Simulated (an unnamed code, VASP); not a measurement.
# RbCuF3 in VASP and in the unnamed code

Contents of POSCAR:

```
RbCuF3
1.0
    4.2820324700      0.0000000000      0.0000000000
    0.0000000000      4.2820324700      0.0000000000
    0.0000000000      0.0000000000      4.2820324700
Rb Cu F
1 1 3
Direct
    0.0000000000      0.0000000000      0.0000000000
    0.5000000000      0.5000000000      0.5000000000
    0.0000000000      0.5000000000      0.5000000000
    0.5000000000      0.0000000000      0.5000000000
    0.5000000000      0.5000000000      0.0000000000
```

File INCAR.step1:

```
SYSTEM = RbCuF3
PREC = Accurate
ENCUT = 660
ISMEAR = -1
SIGMA = 0.1
LREAL = .False.
LASPH = .True.
NELM = 120
NBANDS = 28
GGA = PE
ALGO = Normal
EDIFF = 1E-5
LWAVE = .True.
LCHARG = .False.
GGA_COMPAT = .False.
```

The input INCAR.step2:

```
SYSTEM = RbCuF3
PREC = Accurate
ENCUT = 660
EDIFF = 1E-6
ISMEAR = -1
SIGMA = 0.1
LREAL = .False.
LASPH = .True.
NELM = 120
ALGO = Normal
ISIF = 2
LWAVE = .False.
LCHARG = .False.
METAGGA = R2SCAN
LMIXTAU = .True.
NBANDS = 28
ISTART = 1
GGA_COMPAT = .False.
```

KPOINTS

```
regular mesh
0
Gamma
  8 8 8
  0 0 0
```

Input for the unnamed code:

```yaml
crystal:
  lattice:
    - [4.28203247, 0.0, 0.0]
    - [0.0, 4.28203247, 0.0]
    - [0.0, 0.0, 4.28203247]
  atoms:
    - { symbol: Rb, position: [0.0, 0.0, 0.0] }
    - { symbol: Cu, position: [0.5, 0.5, 0.5] }
    - { symbol: F, position: [0.0, 0.5, 0.5] }
    - { symbol: F, position: [0.5, 0.0, 0.5] }
    - { symbol: F, position: [0.5, 0.5, 0.0] }
  symmetry: { tolerance: 0.0003 }
kpoints:
  mp_grid: { grid: [8, 8, 8], shift: [0, 0, 0] }
  band_path:
    path:
      - [0.0, 0.0, 0.0]
      - [0.0, 0.5, 0.0]
      - [0.5, 0.5, 0.0]
      - [0.0, 0.0, 0.0]
      - [0.5, 0.5, 0.5]
      - [0.0, 0.5, 0.0]
      - [0.5, 0.5, 0.5]
      - [0.5, 0.5, 0.0]
    npoints: 8
magnetization:
  spin_polarized: false
scf:
  occupations: { method: fermi_dirac }
  lower_state_search: "off"
  max_iter: 200
hamiltonian:
  pseudopotentials: { kind: paw }
  xc: r2scan
basis:
  ecutwfc: 500
  fft_grid_basis: typed
output:
  forces: true
  stress: true
  eigenvalues: true
  bader: true
  populations: true
  elf: true
  write_potential: true
  volumetric_format: npy
  dos:
    e_range: [-12, 8]
    de: 0.05
    projected: { site_lists: { Cu: [Cu], F: [F], Rb: [Rb] } }
checkpoint:
  read: saved_state
```

Alike in both runs: task single point; functional r2SCAN; k mesh 8 × 8 × 8; no spin polarisation.

|  | VASP | unnamed code |
| --- | --- | --- |
| version | VASP 6.6.1 | unnamed code |
| potentials or method | VASP PAW PBE potentials, release 64 (Rb_sv, Cu, F) | PAW plane waves |
| plane-wave cutoff (eV) | 660 | 500 |
| occupations | fermi-dirac, width 0.1 eV | fermi-dirac |
| valence electrons in the cell | 41 | 49 |

|  | VASP | unnamed code | unnamed code less VASP |
| --- | --- | --- | --- |
| pressure (GPa) | -9.3 | -9.1 | +0.14 |

VASP's potentials were made for PBE, not for r2SCAN. VASP's potentials hold 41 valence electrons a cell and the unnamed code's 49, so a difference there can come from the potentials and not from the codes.
